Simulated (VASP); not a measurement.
Set up this calculation in VASP 6.6.1, as the native input.

```yaml
Task: relaxation of cell and atoms
Functional: PBE
Potentials_or_basis: VASP PAW PBE potentials, release 64 (Zn, Sn_d, N)
Cutoff: 600 eV
k_mesh: 6 × 6 × 4
Occupations: gaussian, width 0.1 eV
Spin: no spin polarisation
Dipole_correction: no
Further_INCAR_settings: ALGO = Normal; EDIFF = 1e-06; IBRION = 2; EDIFFG = -0.04; NSW = 90; ISIF = 3
```

The structure of ZnSnN lies in POSCAR:

```
ZnSnN
1.0
    3.3854096444      0.0000000000      0.0000000000
    0.1790178713      3.4284206026      0.0000000000
    0.0276889168      0.3880613122      4.4507995918
Zn Sn N
1 1 1
Direct
    0.5020283986      0.4794102461      0.5838758742
    0.0010233416      0.0170427313      0.0489665784
    0.4969482596      0.0035470227      0.3671575475
```

One way to write it, as run:

INCAR

```
SYSTEM = ZnSnN
PREC     = Accurate       ! precision mode
ENCUT    = 600            ! plane-wave cutoff, eV
EDIFF    = 1E-6           ! SCF threshold, eV
ISMEAR   = 0              ! smearing method
SIGMA    = 0.1            ! smearing width, eV
LREAL    = .False.        ! projectors in reciprocal space
LASPH    = .True.         ! aspherical terms in the spheres
NELM     = 80             ! most SCF steps
ALGO     = Normal         ! electronic algorithm
ISIF     = 3              ! what is computed and relaxed
LWAVE    = .False.        ! write WAVECAR
LCHARG   = .False.        ! write CHGCAR
GGA      = PE             ! functional
IBRION   = 2              ! ionic algorithm
NSW      = 90             ! ionic steps
EDIFFG   = -0.04          ! ionic threshold
```

KPOINTS

```
Automatic mesh
0
Gamma
  6 6 4
  0 0 0
```

Potentials or basis: VASP PAW PBE potentials, release 64 (Zn, Sn_d, N).

Launch:

```bash
$ cat potpaw_PBE.64/Zn/POTCAR potpaw_PBE.64/Sn_d/POTCAR potpaw_PBE.64/N/POTCAR > POTCAR
$ mpirun -np 1 vasp_std > vasp.out
```

Results of the run:

```yaml
Relaxed_volume: 17.45 Å³/atom
Relaxed_cell: a = 3.362 Å, b = 3.439 Å, c = 4.549 Å, α = 85.70°, β = 89.79°, γ = 86.33°
Space_group_after_relaxing_to_0.1_Å: P1 (No. 1)
Energy_gained_by_relaxing: 2.2 meV/atom
Ionic_steps: 5
Pressure_after_relaxing: 0.1 GPa
Largest_force_after_relaxing: 0.035 eV/Å
Band_gap_on_the_k_mesh: zero (an odd number of electrons rules out a gap without spin polarisation)
```

Caveat: spin-orbit coupling is left out, which moves the levels of the heavy elements.

It took 94 s on 1 thread of Intel(R) Xeon(R) 6975P-C (Granite Rapids) (shared host), peak memory 0.26 GiB.
